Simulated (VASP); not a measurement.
# Mg9O8 (a cell with a defect) in VASP: notebook, part 2 of 2

VASP 6.6.1. Earlier steps stand in the parts before.

## Step 3: Single point, PBE+D3(BJ)

Input file INCAR:

```
SYSTEM = Mg9O8
  ALGO = Normal
  EDIFF = 1E-7
  ENCUT = 520
  GGA = PE
  ISIF = 2
  ISMEAR = -1
  IVDW = 12
  LASPH = .True.
  LCHARG = .False.
  LREAL = Auto
  LWAVE = .False.
  NBANDS = 47
  NELM = 80
  PREC = Accurate
  SIGMA = 0.02
```

Input file KPOINTS:

```
k-points
0
Gamma
  2 2 2
  0 0 0
```

Input file POSCAR:

```
Mg9O8
1.0
    0.0000000000      3.9160000000      3.9160000000
    3.9160000000      0.0000000000      3.9160000000
    3.9160000000      3.9160000000      0.0000000000
Mg O
9 8
Direct
    0.0023621042      0.0498850868     -0.0317032686
    0.0195735444     -0.0206460674      0.5034090909
   -0.0185648621      0.4915985700     -0.0240040858
   -0.0653345250      0.4872191011      0.5677093973
    0.4955439224      0.0229187947      0.0009065373
    0.4758426966      0.0208631256      0.4830183861
    0.5847931563      0.4792262513     -0.0045582227
    0.4939479060      0.4744382022      0.5181818182
    0.1348569969      0.6131767109      0.1477272727
    0.2657558733      0.2398365679      0.2083503575
    0.2670582227      0.2392236977      0.7398876404
    0.2742339122      0.7875638407      0.2223953013
    0.2433478039      0.7599208376      0.7277962206
    0.7689223698      0.2245148110      0.2795965271
    0.7459652707      0.2197139939      0.7554647600
    0.7334780388      0.7642747702      0.2549795710
    0.6869509704      0.8134831461      0.7310010215
```

Potentials or basis: VASP PAW PBE potentials, release 64 (Mg, O).

Run with:

```sh
$ cat potpaw_PBE.64/Mg/POTCAR potpaw_PBE.64/O/POTCAR > POTCAR
$ mpirun -np 1 vasp_std > vasp.out
```

OUTCAR:

```text
SYSTEM = Mg9O8
   EDIFF = 1E-7
   ENCUT = 520
   GGA = PE
   ISIF = 2
   ISMEAR = -1
   IVDW = 12
   LASPH = .True.
   LREAL = Auto
   NELM = 80
   PREC = Accurate
 IVDW          = 12

 ion  position               nearest neighbor table
   1  0.002  0.050  0.968-  11 1.79  15 1.88  14 1.94   9 1.98  12 2.06  13 2.09  16 2.17   4 2.34
                             7 2.35   3 2.41   6 2.66   2 2.74   5 2.75   5 2.80   2 2.83   6 2.89
   2  0.020  0.979  0.503-  13 1.76  14 1.86  12 1.87  15 1.93  10 2.00  17 2.01   6 2.59   3 2.67
                             8 2.71   5 2.72   1 2.74   4 2.79   4 2.81   8 2.83   1 2.83   5 2.84
   3  0.981  0.492  0.976-  14 1.92  11 1.93   9 2.02  10 2.03  13 2.08  17 2.14  16 2.17   7 2.18
                             1 2.41   4 2.41   2 2.67   8 2.70   5 2.74   5 2.83   8 2.86   2 2.89
   4  0.935  0.487  0.568-  15 1.81   9 1.92  17 1.97  11 2.03  16 2.04   7 2.18   1 2.34  10 2.40
                             3 2.41  12 2.51   8 2.63   6 2.78   2 2.79   2 2.81   6 2.82   8 2.94
   5  0.496  0.023  0.001-  10 1.66  15 1.76  12 1.79  17 1.90  11 1.93  16 1.93   8 2.59   6 2.61
                             2 2.72   3 2.74   1 2.75   7 2.79   1 2.80   7 2.81   3 2.83   2 2.84
   6  0.476  0.021  0.483-  17 1.80  11 1.87  16 1.90  10 1.91  13 1.93  14 1.98   2 2.59   5 2.61
                             1 2.66   8 2.67   7 2.67   4 2.78   4 2.82   8 2.89   1 2.89   5 2.93
   7  0.585  0.479  0.995-  17 1.84  14 1.86  15 2.02   9 2.04  12 2.12   3 2.18   4 2.18  10 2.23
                             1 2.35  13 2.40   8 2.67   6 2.67   5 2.79   5 2.81   8 2.94   6 2.97
   8  0.494  0.474  0.518-  11 1.81  15 1.92  14 1.92  13 1.95  12 2.05  16 2.08   5 2.59   4 2.63
                             7 2.67   6 2.67   3 2.70   2 2.71   2 2.83   3 2.86   6 2.89   4 2.94
   9  0.135  0.613  0.148-  10 1.72  12 1.78  16 1.82  13 1.91   4 1.92   1 1.98   3 2.02   7 2.04
                             6 3.00   8 3.12   5 3.14   2 3.14   2 3.27   5 3.30   8 3.30   2 3.32
  10  0.266  0.240  0.208-   5 1.66   9 1.72   6 1.91   2 2.00   3 2.03   7 2.23   4 2.40
  11  0.267  0.239  0.740-   1 1.79   8 1.81   6 1.87   5 1.93   3 1.93   4 2.03
  12  0.274  0.788  0.222-   9 1.78   5 1.79   2 1.87   8 2.05   1 2.06   7 2.12   4 2.51
  13  0.243  0.760  0.728-   2 1.76   9 1.91   6 1.93   8 1.95   3 2.08   1 2.09   7 2.40
  14  0.769  0.225  0.280-   7 1.86   2 1.86   3 1.92   8 1.92   1 1.94   6 1.98
  15  0.746  0.220  0.755-   5 1.76   4 1.81   1 1.88   8 1.92   2 1.93   7 2.02
  16  0.733  0.764  0.255-   9 1.82   6 1.90   5 1.93   4 2.04   8 2.08   3 2.17   1 2.17
  17  0.687  0.813  0.731-   6 1.80   7 1.84   5 1.90   4 1.97   2 2.01   3 2.14

  LATTYP: Found a face centered cubic cell.
 ALAT       =     7.8320000000

  Lattice vectors:

 A1 = (   0.0000000000,   3.9160000000,   3.9160000000)
 A2 = (   3.9160000000,   0.0000000000,   3.9160000000)
 A3 = (   3.9160000000,   3.9160000000,   0.0000000000)

Analysis of symmetry for initial positions (statically):
=====================================================================
 Subroutine PRICEL returns:
 Original cell was already a primitive cell.

 Routine SETGRP: Setting up the symmetry group for a
 face centered cubic supercell.

 Subroutine GETGRP returns: Found  1 space group operations
 (whereof  1 operations were pure point group operations)
 out of a pool of 48 trial point group operations.

The static configuration has the point symmetry C_1 .

Analysis of symmetry for dynamics (positions and initial velocities):
=====================================================================
 Subroutine PRICEL returns:
 Original cell was already a primitive cell.

 Routine SETGRP: Setting up the symmetry group for a
 face centered cubic supercell.

 Subroutine GETGRP returns: Found  1 space group operations
 (whereof  1 operations were pure point group operations)
 out of a pool of 48 trial point group operations.

The dynamic configuration has the point symmetry C_1 .
[... 101 lines left out ...]
   NGXF,Y,Z  is equivalent  to a cutoff of  25.22, 25.22, 25.22 a.u.
 SYSTEM =  Mg9O8
   PREC   = accura    normal or accurate (medium, high low for compatibility)
   ISTART =      0    job   : 0-new  1-cont  2-samecut
   ICHARG =      2    charge: 1-file 2-atom 10-const
   ISPIN  =      1    spin polarized calculation?
   LNONCOLLINEAR =      F non collinear calculations
   LSORBIT =      F    spin-orbit coupling
   LASPH  =      T    aspherical Exc in radial PAW
   ENCUT  =  520.0 eV  38.22 Ry    6.18 a.u.  10.30 10.30 10.30*2*pi/ulx,y,z
   NELM   =     80;   NELMIN=  2; NELMDL= -5     # of ELM steps
   EDIFF  = 0.1E-06   stopping-criterion for ELM
   LREAL  =      T    real-space projection
   EDIFFG = 0.1E-05   stopping-criterion for IOM
   NSW    =      0    number of steps for IOM
   IBRION =     -1    ionic relax: 0-MD 1-quasi-New 2-CG
   NFREE  =      0    steps in history (QN), initial steepest desc. (CG)
   ISIF   =      2    stress and relaxation
   ISYM   =      2    0-nonsym 1-usesym 2-fastsym
   POTIM  = 0.5000    time-step for ionic-motion
   TEBEG  =    0.0;   TEEND  =   0.0 temperature during run
   PSTRESS=    0.0 pullay stress
   NELECT =      66.0000    total number of electrons
   NUPDOWN=      -1.0000    fix difference up-down
   EMIN   =  10.00;   EMAX   =-10.00  energy-range for DOS
   EFERMI =   0.00;   METHOD = LEGACY
   ISMEAR =    -1;   SIGMA  =   0.02  broadening in eV -4-tet -1-fermi 0-gaus
   EFERMI_NEDOS =   21; number of points for ismear=-14 and -15
   IALGO  =     38    algorithm
   IMIX   =      4    mixing-type and parameters
     AMIX     =   0.40;   BMIX     =  1.00
     AMIX_MAG =   1.60;   BMIX_MAG =  1.00
  volume/ion in A,a.u.               =       7.06        47.68
  Fermi-wavevector in a.u.,A,eV,Ry     =   1.340922  2.533975 24.464246  1.798071
  Thomas-Fermi vector in A             =   2.469196
   LORBIT       =      0    0 simple, 1 ext, 2 COOP (PROOUT), +10 PAW based schemes
   GGA     = PE    functional components
   LHFCALC =     F    Hartree Fock is set to
   AEXX    =    0.0000 exact exchange contribution
   IVDW    =    12    specifies the selected vdW correction
   LEPSILON=     F    determine dielectric tensor
   LRPA    =     F    only Hartree local field effects (RPA)
 non-spin polarized calculation
  energy-cutoff  :      520.00
  volume of cell :      120.10
 maximum number of plane-waves:      3287
 NGX is ok and might be reduce to    42

 number of electron      65.9999996 magnetization

 Free energy of the ion-electron system (eV)
  ---------------------------------------------------
  ext. energy  EPLUGINS =         0.00000000
  ---------------------------------------------------
  free energy    TOTEN  =       -65.40204608 eV

  energy without entropy =      -65.39601338  energy(sigma->0) =      -65.39902973

 E-fermi :  13.4592     XC(G=0): -12.5395

 val. band max:       13.4295848943   @ k =   0.5000   0.0000   0.0000
 cond. band min:      13.4834531958   @ k =   0.5000   0.5000   0.0000
 fundamental gap:      0.0538683015
 Fermi energy:        13.4592204141

 k-point     1 :       0.0000    0.0000    0.0000
  band No.  band energies     occupation
      1     -13.1170      2.00000
      2     -11.5043      2.00000
      3     -11.3364      2.00000
      4     -11.1555      2.00000
      5     -10.9488      2.00000
      6     -10.5244      2.00000
[... 373 lines left out ...]
     44      18.3286      0.00000
     45      18.8225      0.00000
 [bands above 45 left out]

------------------------ aborting loop because EDIFF is reached ----------------------------------------

 Edisp (eV)   -7.09037

 E8    (eV) :    -2.8201

  FORCE on cell =-STRESS in cart. coord.  units (eV):
  Direction    XX          YY          ZZ          XY          YZ          ZX
  --------------------------------------------------------------------------------------
  -------------------------------------------------------------------------------------
  Total      89.99818    85.37296    94.61509    -1.22550    -1.30124    -0.77584
  in kB    1200.56663  1138.86662  1262.15578   -16.34809   -17.35839   -10.34956
  external pressure =     1200.53 kB  Pullay stress =        0.00 kB

 VOLUME and BASIS-vectors are now :
 -----------------------------------------------------------------------------
  energy-cutoff  :      520.00
  volume of cell :      120.10
      direct lattice vectors                 reciprocal lattice vectors
     0.000000000  3.916000000  3.916000000    -0.127681307  0.127681307  0.127681307
     3.916000000  0.000000000  3.916000000     0.127681307 -0.127681307  0.127681307
     3.916000000  3.916000000  0.000000000     0.127681307  0.127681307 -0.127681307

 POSITION                                       TOTAL-FORCE (eV/Angst)
 -----------------------------------------------------------------------------------
      3.98720      3.80110      0.20460         1.060653      0.184182     -0.574405
      5.80650      2.04800      3.91180         0.411944     -3.375986     -1.030061
      5.74710      7.66530      5.76840        -0.397772     -0.231868      0.581605
      4.13110      5.88330      5.56810         1.540667      0.903050      0.501450
      0.09330      1.94410      2.03030        -5.591622     -0.067956     -0.681425
      1.97320      3.75490      1.94510         0.127360      0.156897      0.981851
[... 9 lines left out ...]
      3.99140      3.87080      5.86520        -1.672289      0.412619      0.032426
      6.04820      5.55270      5.87570        -1.226303      3.207383      0.888921
 -----------------------------------------------------------------------------------
    total drift:                                0.000475     -0.000160      0.019741

  FREE ENERGIE OF THE ION-ELECTRON SYSTEM (eV)
  ---------------------------------------------------
  free  energy   TOTEN  =       -72.4924138161 eV

  energy  without entropy=      -72.4863811181  energy(sigma->0) =      -72.48939747
```

It took 3.6 min on 1 thread of Intel Xeon 8259CL, shared host; peak memory 0.27 GiB.

Results:

```
Free energy                : -72.4924 eV
Pressure                   : 120.1 GPa
Largest force              : 5.633 eV/Å
Band gap on the k mesh     : zero (bands 33 and 34 overlap by 0.59 eV)
Dispersion energy per atom : -0.417 eV
```

Forces on the atoms (eV/Å):
```
Mg   1.061  0.184 -0.574
Mg   0.412 -3.376 -1.030
Mg  -0.398 -0.232  0.582
Mg   1.541  0.903  0.501
Mg  -5.592 -0.068 -0.681
Mg   0.127  0.157  0.982
Mg   1.087 -1.380 -1.936
Mg  -0.242 -1.249  1.677
Mg  -0.458  0.038  1.832
O    3.838 -0.122 -1.201
O    0.774 -0.377  0.322
O   -0.678  0.137 -1.722
O    1.162  3.332 -1.394
O    0.142 -1.091  0.085
O    0.122 -0.476  1.636
O   -1.672  0.413  0.032
O   -1.226  3.207  0.889
```

Stress tensor (GPa, compression positive):
```
120.06  -1.63  -1.03
 -1.63 113.89  -1.74
 -1.03  -1.74 126.22
```

Caveat: the k points lie up to 0.69 Å⁻¹ apart, too coarse for converged energies and pressures of a metal.

## Step 4: Single point, PBE+D3(BJ)

Input file INCAR:

```
ALGO = Normal ; EDIFF = 1E-6
ENCUT = 520 ; GGA = PE
ISIF = 2 ; ISMEAR = -1
IVDW = 12 ; LASPH = True
LCHARG = True ; LELF = True
LREAL = Auto ; LVHAR = True
LWAVE = False ; NBANDS = 47
NELM = 100 ; PREC = Accurate
SIGMA = 0.02
```

Input file KPOINTS:

```
k-points
0
Gamma
  2 2 2
```

Input file POSCAR:

```
Mg9O8
1.0
    0.0000000000      3.9160000000      3.9160000000
    3.9160000000      0.0000000000      3.9160000000
    3.9160000000      3.9160000000      0.0000000000
Mg O
9 8
Direct
   -0.0057839632      0.0483273749     -0.0336440245
    0.0257533197     -0.0097676200      0.4861210419
   -0.0152196118      0.4803881512     -0.0091419816
   -0.0538049030      0.5151430031      0.5722676200
    0.5147344229      0.0164453524     -0.0540091931
    0.5245531154     -0.0135980592      0.4989913177
    0.5648748723      0.4292262513      0.0056818182
    0.4863508682      0.5223569969      0.4962589377
    0.1368743616      0.5887895812      0.1846271706
    0.2461184883      0.2477528090      0.1939479060
    0.2539964249      0.2542007150      0.7177604699
    0.2340653728      0.8241573034      0.2156026558
    0.2389172625      0.7517364658      0.7789325843
    0.7331077630      0.2435520940      0.2839759959
    0.7214504597      0.2458375894      0.7510469867
    0.7541113381      0.7817160368      0.2351634321
    0.7199055158      0.7624744637      0.7636235955
```

Run with:

```sh
$ cat potpaw_PBE.64/Mg/POTCAR potpaw_PBE.64/O/POTCAR > POTCAR
$ mpirun -np 1 vasp_std > vasp.out
```

Run time: 3.9 min. Hardware: 1 thread of Intel Xeon 8259CL, shared host; peak memory 0.27 GiB.

The run converged. Its results:

```
Free energy                : -71.7007 eV
Pressure                   : 123.9 GPa
Largest force              : 4.793 eV/Å
Band gap on the k mesh     : zero (bands 33 and 34 overlap by 0.74 eV)
Dispersion energy per atom : -0.417 eV
```

Forces in eV/Å, atoms in the order of the input:
```
Mg  -0.100  0.154 -0.310
Mg   4.136 -0.357 -0.269
Mg   0.058 -1.484 -0.157
Mg  -0.112  1.731 -3.160
Mg   2.954  0.827 -3.380
Mg   1.755 -3.237 -1.322
Mg   2.050 -1.485  0.613
Mg  -0.853 -0.799 -0.126
Mg   0.119 -1.476  3.416
O   -2.607  3.304 -1.478
O    0.753  1.103  0.873
O   -2.082  1.349  0.301
O   -1.918 -1.117  0.543
O   -0.409  1.331  1.453
O   -2.509  0.062  4.084
O   -0.654 -1.401 -1.827
O   -0.582  1.497  0.746
```

Stress tensor (GPa, compression positive):
```
144.01   0.68  -0.56
  0.68 109.76  -4.09
 -0.56  -4.09 117.85
```

Levels at points of the mesh, in eV from the Fermi level:
| k point | band 30 | band 31 | band 32 | band 33 | band 34 | band 35 | band 36 | band 37 |
| --- | --- | --- | --- | --- | --- | --- | --- | --- |
| (0.00, 0.00, 0.00) | -8.45 | -8.20 | -8.14 | -2.09 | -0.67 | 0.01 | 0.11 | 0.49 |
| (0.50, 0.00, 0.00) | -8.93 | -8.41 | -8.33 | -0.64 | -0.04 | 0.69 | 1.00 | 1.51 |
| (0.00, 0.50, 0.00) | -8.93 | -8.53 | -8.34 | -0.40 | 0.04 | 0.42 | 1.43 | 1.65 |
| (0.00, 0.00, 0.50) | -8.90 | -8.56 | -8.38 | -0.31 | 0.03 | 0.81 | 1.19 | 1.64 |
| (0.50, 0.50, 0.50) | -8.84 | -8.45 | -8.45 | -0.52 | 0.01 | 0.45 | 1.30 | 1.55 |
| (0.50, 0.50, 0.00) | -9.06 | -8.61 | -8.55 | 0.06 | 0.62 | 1.13 | 1.45 | 2.50 |
| (0.00, 0.50, 0.50) | -9.12 | -8.69 | -8.62 | 0.06 | 0.53 | 1.03 | 1.68 | 1.92 |
| (0.50, 0.00, 0.50) | -8.99 | -8.71 | -8.58 | 0.08 | 0.67 | 1.12 | 1.22 | 1.73 |

Caveat: the k points lie up to 0.69 Å⁻¹ apart, too coarse for converged energies and pressures of a metal.

## Step 5: The runs side by side

| cell | gap on the mesh (eV) | pressure (GPa) | largest force (eV/Å) |
| --- | --- | --- | --- |
| as given, atomic positions A | none | 125.1 | 5.71 |
| as given, atomic positions B | none | 120.1 | 5.63 |
| as given, atomic positions C | none | 123.9 | 4.79 |

Alike in all rows: task single point; level PBE+D3(BJ); potentials or basis VASP PAW PBE potentials, release 64 (Mg, O); no spin polarisation; k mesh 2 × 2 × 2; cutoff (eV) 520; smearing fermi-dirac 0.02 eV.

Caveats: all runs use coarse meshes.

Total energies depend on the potentials used, so only differences within one code and one set of settings carry meaning.

The gap in the log of VASP goes by the Fermi energy; the results here count the filled bands.